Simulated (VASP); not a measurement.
Here is a VASP 6.6.1 calculation.

Contents of INCAR:

```
SYSTEM = ZrO2
PREC = Accurate
ENCUT = 600
EDIFF = 1E-6
ISMEAR = 0
SIGMA = 0.01
LREAL = .False.
LASPH = .True.
NELM = 120
ALGO = Normal
ISIF = 2
LWAVE = .False.
LCHARG = .True.
GGA = PS
LELF = .True.
LVHAR = .True.
NBANDS = 33
GGA_COMPAT = .False.
```

The input KPOINTS:

```
Automatic mesh
0
Gamma
  6 6 6
  0 0 0
```

Contents of POSCAR:

```
ZrO2
1.0
   -2.0069462706      2.0069462706      5.3475288955
    2.0069462706     -2.0069462706      5.3475288955
    2.0069462706      2.0069462706     -5.3475288955
Zr O
2 4
Direct
    0.7500000000      0.2500000000      0.5000000000
    0.0000000000      0.0000000000      0.0000000000
    0.5486260731      0.0486260731      0.5000000000
    0.7986260731      0.7986260731      0.0000000000
    0.2013739269      0.2013739269      0.0000000000
    0.9513739269      0.4513739269      0.5000000000
```

Potentials or basis: VASP PAW PBE potentials, release 64 (Zr_sv, O).

Command:

```console
$ cat potpaw_PBE.64/Zr_sv/POTCAR potpaw_PBE.64/O/POTCAR > POTCAR
$ mpirun -np 1 vasp_std > vasp.out
```

Question: What does it give for the largest force?

Answer: 0.043 eV/Å.

Question: Estimate the pressure.

Answer: -2.0 GPa.

Question: What does it give for the band gap on the k mesh?

Answer: 3.87 eV (least direct gap 4.08 eV).

Forces in eV/Å, atoms in the order of the input:
```
Zr   0.000  0.000  0.000
Zr   0.000  0.000  0.000
O    0.000  0.000  0.043
O    0.000  0.000  0.043
O    0.000  0.000 -0.043
O    0.000  0.000 -0.043
```

Caveat: the PAW data sets were made with another functional, which shifts forces and pressure a little. A k mesh can miss the band edges.

The PBEsol single point behind this (6 atoms in its input) took 4.7 min on one MPI rank of Intel Xeon 8259CL. The host was shared with other jobs.
